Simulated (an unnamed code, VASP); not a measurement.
**Two plane-wave programs on Mg**

```xyz
1
Lattice="5.2990 0.0000 0.0000 -2.6495 4.5891 0.0000 0.0000 0.0000 4.9966" Properties=species:S:1:pos:R:3 pbc="T T T"
Mg    0.0000    0.0000    2.4983
```

Alike in both runs: task relaxation of cell and atoms; functional PBE; k mesh 6 × 6 × 6; occupations gaussian, width 0.02 eV; no spin polarisation.

|  | VASP | unnamed code |
| --- | --- | --- |
| version | VASP 6.6.1 | unnamed code |
| potentials or method | VASP PAW PBE potentials, release 64 (Mg) | scalar-relativistic, plane waves, PAW |
| plane-wave cutoff (eV) | 600 | 420 |
| valence electrons in the cell | 2 | 10 |

The unnamed code gave:

| Item | Value |
| --- | --- |
| gap on the k mesh at the Fermi level, each at its own relaxed structure (eV) | none |
| relaxed volume (Å³/atom) | 25.38 |
| relaxed length of the cell vector where the two differ most in proportion (Å) | 3.097 |

What did VASP give for the same quantities?

gap on the k mesh at the Fermi level, each at its own relaxed structure (eV): none; relaxed volume (Å³/atom): 25.29; relaxed length of the cell vector where the two differ most in proportion (Å): 3.091.

A gap of «none» marks a metal or a gap that the smearing closes. VASP's potentials hold 2 valence electrons a cell and the unnamed code's 10, so a difference there can come from the potentials and not from the codes.

Noted on VASP's run: the volume moved by over 15 %.

How long it took:

|  | VASP | unnamed code |
| --- | --- | --- |
| wall time | not given | 9.1 s |
| run on | 1 core | 2 threads |
| processor | Intel Xeon 8259CL | Intel Xeon Platinum 8488C (Sapphire Rapids) |
| launch command | `mpirun -np 1 vasp_std > vasp.out` | `dft run input.yaml --threads 2 --pin off --max-ram 5120MiB --backend cpu --events-out ev --progress --plain --runs-dir out` |

Each time is that of a single run on a host shared with other jobs, which can slow it. The unnamed code's time covers its whole relaxation, of 15 steps. The unnamed code was a development build. These times show the scale of the cost.
